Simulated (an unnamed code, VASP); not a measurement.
# Two plane-wave programs on WSe2

INCAR

```
  PREC = Accurate
  ENCUT = 500
  EDIFF = 1E-6
  ISMEAR = 1
  SIGMA = 0.05
  LREAL = F
  LASPH = T
  NELM = 120
  ALGO = Normal
  ISIF = 2
  LWAVE = F
  LCHARG = F
  GGA = PE
  IVDW = 12
  NBANDS = 35
  GGA_COMPAT = F
```

KPOINTS

```
regular mesh
0
Gamma
  12 12 2
```

File POSCAR:

```
WSe2
1.0
    3.2790275604      0.0000000000      0.0000000000
   -1.6395137802      2.8397211670      0.0000000000
    0.0000000000      0.0000000000     12.7886113462
W Se
2 4
Direct
    0.3330841876      0.6579235178      0.2469707391
    0.7532025996      0.5488547954      0.7780518821
    0.1544404214      0.5724980488      0.5805603993
    0.6701972407      0.4305465158      0.1013901127
    0.3728115466      0.5505994275      0.8948356894
    0.7162640042      0.2395776947      0.3981911775
```

Input for the unnamed code:

```yaml
crystal:
  lattice:
    - [3.2790275604, 0.0, 0.0]
    - [-1.6395137802, 2.839721167, 0.0]
    - [0.0, 0.0, 12.7886113462]
  atoms:
    - { symbol: W, position: [0.3330841876, 0.6579235178, 0.2469707391] }
    - { symbol: W, position: [0.7532025996, 0.5488547954, 0.7780518821] }
    - { symbol: Se, position: [0.1544404214, 0.5724980488, 0.5805603993] }
    - { symbol: Se, position: [0.6701972407, 0.4305465158, 0.1013901127] }
    - { symbol: Se, position: [0.3728115466, 0.5505994275, 0.8948356894] }
    - { symbol: Se, position: [0.7162640042, 0.2395776947, 0.3981911775] }
basis:
  ecutwfc: 420
  ecutrho_ratio: 8
kpoints:
  mp_grid: { grid: [12, 12, 2] }
hamiltonian:
  xc: pbe
  dispersion: d3bj
scf:
  occupations: { method: methfessel_paxton, width: 0.01 }
  n_extra_bands: 1
output:
  forces: true
  eigenvalues: true
  stress: true
```

Alike in both runs: task single point; functional PBE; dispersion D3(BJ); k mesh 12 × 12 × 2; no spin polarisation.

|  | VASP | unnamed code |
| --- | --- | --- |
| version | VASP 6.6.1 | unnamed code |
| potentials or method | VASP PAW PBE potentials, release 64 (W_sv, Se) | scalar-relativistic, plane waves, PAW |
| plane-wave cutoff (eV) | 500 | 420 |
| occupations | methfessel-paxton of order 1, width 0.05 eV | methfessel-paxton of order 1, width 0.01 eV |
| valence electrons in the cell | 52 | 92 |

|  | VASP | unnamed code | unnamed code less VASP |
| --- | --- | --- | --- |
| gap on the k mesh at the Fermi level (eV) | none | none | - |
| pressure (GPa) | 7.2 | 6.9 | -0.27 |
| traceless stress, the component that is largest in VASP (GPa) | -22.38 | -22.24 | +0.138 |
| rms of the force components (eV/Å) | 5.506 | 5.467 | -0.0390 |

Atom by atom the forces differ by 0.044 eV/Å (rms over components). A gap of «none» marks a metal or a gap that the smearing closes. VASP's potentials hold 52 valence electrons a cell and the unnamed code's 92, so a difference there can come from the potentials and not from the codes.

Neither program's run includes spin-orbit coupling.

How long it took:

- unnamed code: 42 s of wall time on 2 threads of an Intel Xeon at 2.7 GHz, started by `dft run input.yaml --threads 2 --pin off --max-ram 5120MiB --backend cpu --events-out ev --progress --plain --runs-dir out`.

Each run was timed once on a host shared with other jobs, which can slow it. A time includes anything else that the run computed. The unnamed code was a development build.
